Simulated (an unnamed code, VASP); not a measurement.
## SeF4 in VASP and in the unnamed code

Contents of POSCAR:

```
SeF4
1.0
    4.9915235800      0.0000000000      0.0000000000
    0.0000000000      5.5593035200      0.0000000000
    0.0000000000      0.0000000000     11.0814594400
Se F
4 16
Direct
    0.3485561800      0.8971864300      0.1228186900
    0.8485561800      0.6028135700      0.8771813100
    0.6514438200      0.3971864300      0.3771813100
    0.1514438200      0.1028135700      0.6228186900
    0.1709160400      0.6409228200      0.0531169200
    0.6709160400      0.8590771800      0.9468830800
    0.8290839600      0.1409228200      0.4468830800
    0.3290839600      0.3590771800      0.5531169200
    0.2938210500      0.9264497900      0.5139463700
    0.7938210500      0.5735502100      0.4860536300
    0.7061789500      0.4264497900      0.9860536300
    0.2061789500      0.0735502100      0.0139463700
    0.4185712000      0.0805808900      0.7189106700
    0.9185712000      0.4194191100      0.2810893300
    0.5814288000      0.5805808900      0.7810893300
    0.0814288000      0.9194191100      0.2189106700
    0.0252763200      0.8220967000      0.6904637200
    0.5252763200      0.6779033000      0.3095362800
    0.9747236800      0.3220967000      0.8095362800
    0.4747236800      0.1779033000      0.1904637200
```

The input INCAR.step1:

```
PREC = Accurate
ENCUT = 520
ISMEAR = -1
SIGMA = 0.02
LREAL = Auto
LASPH = T
NELM = 100
NBANDS = 84
GGA = PE
ALGO = Normal
EDIFF = 1E-4
LWAVE = T
LCHARG = F
```

File INCAR.step2:

```
PREC = Accurate
ENCUT = 520
EDIFF = 1E-8
ISMEAR = -1
SIGMA = 0.02
LREAL = Auto
LASPH = T
NELM = 100
ALGO = Normal
ISIF = 2
LWAVE = F
LCHARG = F
METAGGA = R2SCAN
LMIXTAU = T
LEFG = T
NBANDS = 84
ISTART = 1
```

Contents of KPOINTS:

```
Automatic mesh
0
Gamma
  5 5 3
```

Input for the unnamed code:

```yaml
crystal:
  lattice:
    - [4.99152358, 0.0, 0.0]
    - [0.0, 5.55930352, 0.0]
    - [0.0, 0.0, 11.08145944]
  atoms:
    - { symbol: Se, position: [0.34855618, 0.89718643, 0.12281869] }
    - { symbol: Se, position: [0.84855618, 0.60281357, 0.87718131] }
    - { symbol: Se, position: [0.65144382, 0.39718643, 0.37718131] }
    - { symbol: Se, position: [0.15144382, 0.10281357, 0.62281869] }
    - { symbol: F, position: [0.17091604, 0.64092282, 0.05311692] }
    - { symbol: F, position: [0.67091604, 0.85907718, 0.94688308] }
    - { symbol: F, position: [0.82908396, 0.14092282, 0.44688308] }
    - { symbol: F, position: [0.32908396, 0.35907718, 0.55311692] }
    - { symbol: F, position: [0.29382105, 0.92644979, 0.51394637] }
    - { symbol: F, position: [0.79382105, 0.57355021, 0.48605363] }
    - { symbol: F, position: [0.70617895, 0.42644979, 0.98605363] }
    - { symbol: F, position: [0.20617895, 0.07355021, 0.01394637] }
    - { symbol: F, position: [0.4185712, 0.08058089, 0.71891067] }
    - { symbol: F, position: [0.9185712, 0.41941911, 0.28108933] }
    - { symbol: F, position: [0.5814288, 0.58058089, 0.78108933] }
    - { symbol: F, position: [0.0814288, 0.91941911, 0.21891067] }
    - { symbol: F, position: [0.02527632, 0.8220967, 0.69046372] }
    - { symbol: F, position: [0.52527632, 0.6779033, 0.30953628] }
    - { symbol: F, position: [0.97472368, 0.3220967, 0.80953628] }
    - { symbol: F, position: [0.47472368, 0.1779033, 0.19046372] }
kpoints:
  mp_grid: { grid: [5, 5, 3] }
scf:
  occupations: { method: fermi_dirac, width: 0.02 }
hamiltonian:
  xc: r2scan
  pseudopotentials: { kind: paw }
output:
  forces: true
  stress: true
  populations: true
  efg: { contact_densities: true }
```

Alike in both runs: task electric field gradients; functional r2SCAN; k mesh 5 × 5 × 3; occupations fermi-dirac, width 0.02 eV; no spin polarisation.

|  | VASP | unnamed code |
| --- | --- | --- |
| version | VASP 6.6.1 | unnamed code |
| potentials or method | VASP PAW PBE potentials, release 64 (Se, F) | plane-wave PAW, scalar-relativistic |
| plane-wave cutoff (eV) | 520 | 500 |
| valence electrons in the cell | 136 | 176 |

```tsv
	VASP	unnamed code	unnamed code less VASP
gap on the k mesh at the Fermi level (eV)	4.81	4.84	+0.034
pressure (GPa)	0.1	-0.3	-0.42
traceless stress, the component that is largest in VASP (GPa)	0.12	0.07	-0.058
rms of the force components (eV/Å)	0.015	0.144	+0.1285
size of Vzz on the site where it differs most (V/Å²)	278.6	284.9	+6.30
```

VASP's potentials were made for PBE, not for r2SCAN. Atom by atom the forces differ by 0.157 eV/Å (rms over components). One of these differences is far larger than is usual between the two programs; its cause wasn't traced. VASP's potentials hold 136 valence electrons a cell and the unnamed code's 176, so a difference there can come from the potentials and not from the codes.

Time and hardware:

- unnamed code: 5.3 min of wall time on 1 thread of an Arm Neoverse N1, started by `dft run input.yaml --threads 1 --pin off --max-ram 2560MiB --backend cpu --events-out ev --progress --plain --runs-dir out`.

Each time is that of a single run on a shared host, so it is rough. A run may also have computed things that aren't shown. The unnamed code was a development build.
